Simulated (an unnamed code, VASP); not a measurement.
**CoSi2 in VASP and in the unnamed code**

File INCAR:

```
SYSTEM = CoSi2
PREC = Accurate
ENCUT = 600
EDIFF = 1E-6
ISMEAR = 0
SIGMA = 0.15
LREAL = .False.
LASPH = .True.
NELM = 120
ALGO = Normal
ISIF = 2
LWAVE = .False.
LCHARG = .True.
GGA = PS
LELF = .True.
LVHAR = .True.
NBANDS = 16
GGA_COMPAT = .False.
```

KPOINTS

```
Automatic mesh
0
Gamma
  14 14 14
  0 0 0
```

The input POSCAR:

```
CoSi2
1.0
    0.0000000000      2.6563531747      2.6563531747
    2.6563531747      0.0000000000      2.6563531747
    2.6563531747      2.6563531747      0.0000000000
Co Si
1 2
Direct
    0.0066917154     -0.0066917154     -0.0066917154
    0.2235351456      0.2764648544      0.2375769531
    0.7624230469      0.7375769531      0.7764648544
```

Input for the unnamed code:

```yaml
crystal:
  lattice:
    - [0.0, 2.6563531747, 2.6563531747]
    - [2.6563531747, 0.0, 2.6563531747]
    - [2.6563531747, 2.6563531747, 0.0]
  atoms:
    - { symbol: Co, position: [0.0066917154, -0.0066917154, -0.0066917154] }
    - { symbol: Si, position: [0.2235351456, 0.2764648544, 0.2375769531] }
    - { symbol: Si, position: [0.7624230469, 0.7375769531, 0.7764648544] }
basis:
  ecutwfc: 520.0
kpoints:
  mp_grid: { grid: [14, 14, 14] }
hamiltonian:
  xc: pbesol
  pseudopotentials: { kind: paw, paw: { folder: soft_1 } }
scf:
  occupations: { method: gaussian, width: 0.15 }
output:
  forces: true
  stress: true
  eigenvalues: true
```

Change from the starting cell: mode 4 frozen in at -0.037 Å and mode 8 at -0.103 Å (largest displacements).

Alike in both runs: task single point; functional PBEsol; k mesh 14 × 14 × 14; occupations gaussian, width 0.15 eV; no spin polarisation.

|  | VASP | unnamed code |
| --- | --- | --- |
| version | VASP 6.6.1 | unnamed code |
| potentials or method | VASP PAW PBE potentials, release 64 (Co, Si) | scalar-relativistic, plane waves, PAW |
| plane-wave cutoff (eV) | 600 | 520 |
| valence electrons in the cell | 17 | 25 |

|  | VASP | unnamed code | unnamed code less VASP |
| --- | --- | --- | --- |
| gap on the k mesh at the Fermi level (eV) | none | none | - |
| pressure (GPa) | 2.4 | 2.4 | -0.03 |
| traceless stress, the component that is largest in VASP (GPa) | 8.34 | 8.28 | -0.058 |
| rms of the force components (eV/Å) | 0.757 | 0.751 | -0.0060 |

VASP's potentials were made for PBE, not for PBEsol, and the unnamed code warns of the same on its side. Atom by atom the forces differ by 0.007 eV/Å (rms over components). A gap of «none» marks a metal or a gap that the smearing closes. VASP's potentials hold 17 valence electrons a cell and the unnamed code's 25, so a difference there can come from the potentials and not from the codes.

Cost of the runs:

- unnamed code: 58 s of wall time on 2 threads of an Arm Neoverse N1, started by `dft run input.yaml --threads 2 --pin off --max-ram 4096MiB --backend cpu --events-out ev --progress --plain --runs-dir out`.

Each time is that of a single run on a host shared with other jobs, which can slow it. A run may also have computed things that aren't shown. The unnamed code was a development build.
